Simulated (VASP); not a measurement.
# KPt: single point with PBE

Crystal: KPt.

```xyz
2
Lattice="3.0008 0.0000 0.0000 -1.5004 2.5988 0.0000 0.0000 0.0000 5.3456" Properties=species:S:1:pos:R:3 pbc="T T T"
K     0.0000    1.7325    2.6728
Pt    0.0000    0.0000    0.0250
```

This cell differs from its parent crystal: all Pt atoms moved +0.025 Å, as atom 2 along Cartesian [0 0 1].

```json
{"Program": "VASP 6.6.1", "Task": "single point", "Functional": "PBE", "Potentials or basis": "VASP PAW PBE potentials, release 64 (K_sv, Pt)", "Cutoff": "520 eV", "k mesh": "18 × 18 × 10", "Occupations": "gaussian, width 0.15 eV", "Spin": "no spin polarisation"}
```

* Pressure: 0.4 GPa
* Largest force: 0.099 eV/Å
* Band gap on the k mesh: zero (an odd number of electrons rules out a gap without spin polarisation)

Forces in eV/Å, atoms in the order of the input:
```
K    0.000  0.000  0.099
Pt   0.000  0.000 -0.099
```

Stress tensor (GPa, compression positive):
```
0.27 0.00 0.00
0.00 0.27 0.00
0.00 0.00 0.78
```

Levels at points of the mesh, in eV from the Fermi level:
| k point | band 6 | band 7 | band 8 | band 9 | band 10 | band 11 | band 12 | band 13 | band 14 | band 15 |
| --- | --- | --- | --- | --- | --- | --- | --- | --- | --- | --- |
| (0.00, 0.00, 0.00) | -3.28 | -2.29 | -2.29 | -0.96 | -0.96 | 1.67 | 1.98 | 5.69 | 5.69 | 9.09 |
| (0.50, 0.00, 0.00) | -3.21 | -2.19 | -1.47 | 0.12 | 0.52 | 1.90 | 2.38 | 3.62 | 8.18 | 9.42 |
| (0.00, 0.00, 0.50) | -2.45 | -2.31 | -2.31 | -1.35 | -0.96 | -0.96 | 2.92 | 5.83 | 5.83 | 9.09 |
| (0.50, 0.00, 0.50) | -3.41 | -2.48 | -1.37 | 0.12 | 1.09 | 1.58 | 2.91 | 4.71 | 7.14 | 7.36 |

It took 72 s on 1 thread of Intel(R) Xeon(R) 6975P-C (Granite Rapids), on a shared host, peak memory 0.34 GiB.

Caveat: the cell differs from its parent crystal (all Pt atoms moved +0.025 Å, as atom 2 along Cartesian [0 0 1]); spin-orbit coupling is left out, which moves the levels of the heavy elements.
